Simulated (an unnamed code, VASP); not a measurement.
**C: VASP beside the unnamed code**

```
CELL_PARAMETERS angstrom
-2.45605 -1.41800 3.34701
2.45605 -1.41800 3.34701
0.00000 2.83601 3.34701
ATOMIC_POSITIONS crystal
C 0.14885 0.14105 0.17140
C 0.68511 0.66113 0.15341
C 0.66019 0.16607 0.67149
C 0.16874 0.66701 0.65552
C 0.83659 0.82407 0.84999
C 0.35250 0.33553 0.83598
C 0.31593 0.86569 0.30738
C 0.83207 0.33944 0.35483
```

Change from the starting cell: all atoms moved at random (sigma 0.06 Å a component).

Alike in both runs: task single point; functional r2SCAN; k mesh 6 × 6 × 6; occupations gaussian, width 0.05 eV; no spin polarisation.

|  | VASP | unnamed code |
| --- | --- | --- |
| version | VASP 6.6.1 | unnamed code |
| potentials or method | VASP PAW PBE potentials, release 64 (C) | scalar-relativistic, plane waves, PAW |
| plane-wave cutoff (eV) | 520 | 500 |
| valence electrons in the cell | 32 | 32 |

```csv
,VASP,unnamed code,unnamed code less VASP
gap on the k mesh at the Fermi level (eV),0.36,0.36,0.000
least direct gap on the mesh (eV),0.36,0.36,0.000
pressure (GPa),9.3,8.6,-0.65
"traceless stress, the component that is largest in VASP (GPa)",-9.82,-9.06,+0.765
rms of the force components (eV/Å),4.797,4.763,-0.0342
```

VASP's potentials were made for PBE, not for r2SCAN. Atom by atom the forces differ by 0.039 eV/Å (rms over components).

Cost of the runs:

- unnamed code: 72 s of wall time on 1 thread of an Arm Neoverse N1, started by `dft run input.yaml --threads 1 --pin off --max-ram 2560MiB --backend cpu --events-out ev --progress --plain --runs-dir out`.

Each run was timed once on a host shared with other jobs, which can slow it. A run may also have computed things that aren't shown. The unnamed code was a development build.
